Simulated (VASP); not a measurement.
# AlN in VASP: further runs

The runs below take AlN through single point, with PBE+D3(BJ).

Program: VASP 6.6.1. These are calculated values, not measurements. Logs are shortened: lines on timing, memory, paths and dates and some standing lists are left out, and cuts for length are marked.

### Step 1. The cell of the first run

The cell holds a slab with vacuum, 4 atoms: a = 3.121 Å, b = 3.121 Å, c = 17.500 Å, α = 90.00°, β = 90.00°, γ = 120.00°.

### Step 2. Single point, PBE+D3(BJ)

INCAR reads:

```
PREC = Accurate
ENCUT = 520
EDIFF = 1E-6
ISMEAR = 0
SIGMA = 0.05
LREAL = False
LASPH = True
NELM = 120
ALGO = Normal
ISIF = 2
LWAVE = False
LCHARG = True
LDIPOL = True
IDIPOL = 3
DIPOL = 0.5 0.5 0.372
GGA = PE
IVDW = 12
LELF = True
LVHAR = True
LVACPOTAV = True
NBANDS = 16
GGA_COMPAT = False
NELMDL = -8
```

KPOINTS reads:

```
Automatic mesh
0
Gamma
  9 9 1
```

POSCAR reads:

```
AlN
1.0
    3.1210849907      0.0000000000      0.0000000000
   -1.5605424954      2.7029388893      0.0000000000
    0.0000000000      0.0000000000     17.5000000000
Al N
2 2
Direct
    0.3333333333      0.6666666667      0.2571428571
    0.8888888889      0.1111111111      0.4868571429
    0.6666666667      0.3333333333      0.2571428571
    0.5555555556      0.4444444444      0.4868571429
```

Potentials or basis: VASP PAW PBE potentials, release 64 (Al, N).

On the command line:

```console
$ cat potpaw_PBE.64/Al/POTCAR potpaw_PBE.64/N/POTCAR > POTCAR
$ mpirun -np 1 vasp_std > vasp.out
```

OUTCAR:

```text
PREC = Accurate
   ENCUT = 520
   EDIFF = 1E-6
   ISMEAR = 0
   LREAL = False
   LASPH = True
   NELM = 120
   ISIF = 2
   GGA = PE
   IVDW = 12
   NELMDL = -8
 IVDW          = 12

 ion  position               nearest neighbor table
   1  0.333  0.667  0.257-   3 1.80   3 1.80   3 1.80
   2  0.889  0.111  0.487-   4 1.80   4 1.80   4 1.80
   3  0.667  0.333  0.257-   1 1.80   1 1.80   1 1.80
   4  0.556  0.444  0.487-   2 1.80   2 1.80   2 1.80

  LATTYP: Found a hexagonal cell.
 ALAT       =     3.1210849907
 C/A-ratio  =     5.6070244970

  Lattice vectors:

 A1 = (   3.1210849907,   0.0000000000,   0.0000000000)
 A2 = (  -1.5605424954,   2.7029388893,   0.0000000000)
 A3 = (   0.0000000000,   0.0000000000,  17.5000000000)

Analysis of symmetry for initial positions (statically):
=====================================================================
 Subroutine PRICEL returns:
 Original cell was already a primitive cell.

 Routine SETGRP: Setting up the symmetry group for a
 hexagonal supercell.

 Subroutine GETGRP returns: Found  4 space group operations
 (whereof  2 operations were pure point group operations)
 out of a pool of 24 trial point group operations.

The static configuration has the point symmetry C_1h.
 The point group associated with its full space group is C_2h.

Analysis of symmetry for dynamics (positions and initial velocities):
=====================================================================
 Subroutine PRICEL returns:
 Original cell was already a primitive cell.

 Routine SETGRP: Setting up the symmetry group for a
 hexagonal supercell.

 Subroutine GETGRP returns: Found  4 space group operations
 (whereof  2 operations were pure point group operations)
 out of a pool of 24 trial point group operations.

The dynamic configuration has the point symmetry C_1h.
 The point group associated with its full space group is C_2h.

 Subroutine INISYM returns: Found  4 space group operations
 (whereof  2 operations are pure point group operations),
 and found     1 'primitive' translations

----------------------------------------------------------------------------------------

                                     Primitive cell

  volume of cell :     147.6318

  direct lattice vectors                    reciprocal lattice vectors
     3.121084991  0.000000000  0.000000000     0.320401400  0.184983834  0.000000000
    -1.560542495  2.702938889  0.000000000     0.000000000  0.369967669  0.000000000
     0.000000000  0.000000000 17.500000000     0.000000000  0.000000000  0.057142857

  length of vectors
     3.121084991  3.121084991 17.500000000     0.369967669  0.369967669  0.057142857

  position of ions in fractional coordinates (direct lattice)
     0.333333333  0.666666667  0.257142857
[... 94 lines left out ...]
   EMIN   =  10.00;   EMAX   =-10.00  energy-range for DOS
   EFERMI =   0.00;   METHOD = LEGACY
   ISMEAR =     0;   SIGMA  =   0.05  broadening in eV -4-tet -1-fermi 0-gaus
   EFERMI_NEDOS =   21; number of points for ismear=-14 and -15
   IALGO  =     38    algorithm
   IMIX   =      4    mixing-type and parameters
     AMIX     =   0.40;   BMIX     =  1.00
     AMIX_MAG =   1.60;   BMIX_MAG =  1.00
  volume/ion in A,a.u.               =      36.91       249.07
  Fermi-wavevector in a.u.,A,eV,Ry     =   0.780527  1.474983  8.288984  0.609223
  Thomas-Fermi vector in A             =   1.883857
   LORBIT       =      0    0 simple, 1 ext, 2 COOP (PROOUT), +10 PAW based schemes
   GGA     = PE    functional components
   LHFCALC =     F    Hartree Fock is set to
   AEXX    =    0.0000 exact exchange contribution
   IVDW    =    12    specifies the selected vdW correction
   LEPSILON=     F    determine dielectric tensor
   LRPA    =     F    only Hartree local field effects (RPA)
 non-spin polarized calculation
 Gauss-broadening in eV      SIGMA  =   0.05
  energy-cutoff  :      520.00
  volume of cell :      147.63
 maximum number of plane-waves:      4006
   NGX = 11   NGY = 11   NGZ = 65

 dipolmoment           0.000000      0.000000      0.000043 electrons x Angstroem

 number of electron      15.9999999 magnetization

 dipolmoment           0.000000      0.000000     -0.000000 electrons x Angstroem

 Free energy of the ion-electron system (eV)
  ---------------------------------------------------
  ext. energy  EPLUGINS =         0.00000000
  ---------------------------------------------------
  free energy    TOTEN  =       -27.74459056 eV

  energy without entropy =      -27.74459056  energy(sigma->0) =      -27.74459056

 E-fermi :  -1.7520     XC(G=0):  -4.2968

 val. band max:       -1.9809447813   @ k =   0.3333   0.3333   0.0000
 cond. band min:       0.4237061902   @ k =   0.0000   0.0000   0.0000
 fundamental gap:      2.4046509715
 Fermi energy:        -1.7519924006

 k-point     1 :       0.0000    0.0000    0.0000
  band No.  band energies     occupation
      1     -15.8283      2.00000
      2     -15.7744      2.00000
      3      -4.7578      2.00000
      4      -4.0029      2.00000
      5      -2.8163      2.00000
      6      -2.8155      2.00000
[... 433 lines left out ...]
      3      -6.4378      2.00000
      4      -6.3507      2.00000
      5      -4.9018      2.00000
      6      -4.8429      2.00000
[... 8 lines left out ...]
     15       7.2503      0.00000
     16       7.9516      0.00000

 [... further k-points ...]

------------------------ aborting loop because EDIFF is reached ----------------------------------------

 Edisp (eV)   -0.49205

 E8    (eV) :    -0.1967

  FORCE on cell =-STRESS in cart. coord.  units (eV):
  Direction    XX          YY          ZZ          XY          YZ          ZX
  --------------------------------------------------------------------------------------
  -------------------------------------------------------------------------------------
  Total      -0.13782    -0.11880    -0.33501     0.01647     0.07447    -0.12898
  in kB      -1.49566    -1.28926    -3.63571     0.17875     0.80816    -1.39977
  external pressure =       -2.14 kB  Pullay stress =        0.00 kB

 VOLUME and BASIS-vectors are now :
 -----------------------------------------------------------------------------
  energy-cutoff  :      520.00
  volume of cell :      147.63
      direct lattice vectors                 reciprocal lattice vectors
     3.121084991  0.000000000  0.000000000     0.320401400  0.184983834  0.000000000
    -1.560542495  2.702938889  0.000000000     0.000000000  0.369967669  0.000000000
     0.000000000  0.000000000 17.500000000     0.000000000  0.000000000  0.057142857

 POSITION                                       TOTAL-FORCE (eV/Angst)
 -----------------------------------------------------------------------------------
     -0.00000      1.80196      4.50000         0.002893     -0.001671      0.094107
      2.60090      0.30033      8.52000        -0.002893      0.001671     -0.094107
      1.56054      0.90098      4.50000         0.029187     -0.016851     -0.018564
      1.04036      1.20131      8.52000        -0.029187      0.016851      0.018564
 -----------------------------------------------------------------------------------
    total drift:                               -0.000001      0.000001     -0.000014

  FREE ENERGIE OF THE ION-ELECTRON SYSTEM (eV)
  ---------------------------------------------------
  free  energy   TOTEN  =       -28.2366373915 eV

  energy  without entropy=      -28.2366373915  energy(sigma->0) =      -28.23663739

 vacuum level on the upper side and lower side of the slab         3.226         3.226
```

OSZICAR:

```text
N       E                     dE             d eps       ncg     rms          rms(c)
DAV:   1     0.952390174158E+02    0.95239E+02   -0.56510E+03   800   0.747E+02
DAV:   2    -0.199595525665E+02   -0.11520E+03   -0.10361E+03  1248   0.170E+02
DAV:   3    -0.350211939725E+02   -0.15062E+02   -0.14911E+02  1024   0.687E+01
[... 15 lines left out ...]
DAV:  19    -0.277444525858E+02   -0.32553E-03   -0.28584E-05   928   0.246E-02    0.111E-02
DAV:  20    -0.277445278676E+02   -0.75282E-04   -0.35060E-06   952   0.876E-03    0.249E-03
DAV:  21    -0.277445858303E+02   -0.57963E-04   -0.73473E-06   896   0.107E-02    0.242E-03
DAV:  22    -0.277445899735E+02   -0.41432E-05   -0.41908E-07   728   0.374E-03    0.293E-04
DAV:  23    -0.277445905638E+02   -0.59033E-06   -0.60824E-08   792   0.147E-03
   1 F= -.28236637E+02 E0= -.28236637E+02  d E =-.545499E-12
```

Run time: 46 s. Hardware: 1 thread of Intel Xeon 6975P-C (Granite Rapids), shared host; peak memory 0.28 GiB.

Results:

| Quantity | Value |
| --- | --- |
| Free energy | -28.2366 eV |
| Largest force | 0.094 eV/Å |
| Band gap on the k mesh | 2.40 eV, indirect (least direct gap 3.23 eV) |
| Dispersion energy per atom | -0.123 eV |

Forces in eV/Å, atoms in the order of the input:
```
Al   0.003 -0.002  0.094
Al  -0.003  0.002 -0.094
N    0.029 -0.017 -0.019
N   -0.029  0.017  0.019
```

### Step 3. Single point, PBE+D3(BJ)

INCAR reads:

```
SYSTEM = AlN
PREC     = Accurate       ! precision mode
ENCUT    = 520            ! plane-wave cutoff, eV
EDIFF    = 1E-6           ! SCF threshold, eV
ISMEAR   = 0              ! smearing method
SIGMA    = 0.05           ! smearing width, eV
LREAL    = .False.        ! projectors in reciprocal space
LASPH    = .True.         ! aspherical terms in the spheres
NELM     = 120            ! most SCF steps
ALGO     = Normal         ! electronic algorithm
ISIF     = 2              ! what is computed and relaxed
LWAVE    = .False.        ! write WAVECAR
LCHARG   = .False.        ! write CHGCAR
LDIPOL   = .True.       
IDIPOL   = 3            
DIPOL    = 0.5 0.5 0.391
GGA      = PE             ! functional
IVDW     = 12             ! dispersion correction
NBANDS   = 16             ! bands
GGA_COMPAT= .False.      
NELMDL   = -8
```

KPOINTS reads:

```
Automatic mesh
0
Gamma
  9 9 1
  0 0 0
```

POSCAR reads:

```
AlN
1.0
    3.1210849907      0.0000000000      0.0000000000
   -1.5605424954      2.7029388893      0.0000000000
    0.0000000000      0.0000000000     17.5000000000
Al N
2 2
Direct
    0.3333333333      0.6666666667      0.2571428571
    0.8888888889      0.1111111111      0.5257142857
    0.6666666667      0.3333333333      0.2571428571
    0.5555555556      0.4444444444      0.5257142857
```

Potentials or basis: VASP PAW PBE potentials, release 64 (Al, N).

On the command line:

```console
$ cat potpaw_PBE.64/Al/POTCAR potpaw_PBE.64/N/POTCAR > POTCAR
$ mpirun -np 1 vasp_std > vasp.out
```

It took 50 s on 1 thread of Intel Xeon 6975P-C (Granite Rapids), shared host; peak memory 0.28 GiB.

The run converged. Its results:

- Free energy: -28.1878 eV
- Largest force: 0.056 eV/Å
- Band gap on the k mesh: 2.52 eV, indirect (least direct gap 3.27 eV)
- Dispersion energy per atom: -0.111 eV

Forces in eV/Å, atoms in the order of the input:
```
Al   0.001  0.000  0.056
Al  -0.001  0.000 -0.056
N    0.005 -0.003  0.004
N   -0.005  0.003 -0.004
```

Levels at points of the mesh, in eV from the valence-band top:
| k point | band 6 | band 7 | band 8 | band 9 | band 10 | band 11 |
| --- | --- | --- | --- | --- | --- | --- |
| (0.00, 0.00, 0.00) | -0.75 | -0.75 | -0.75 | 2.52 | 3.49 | 4.88 |
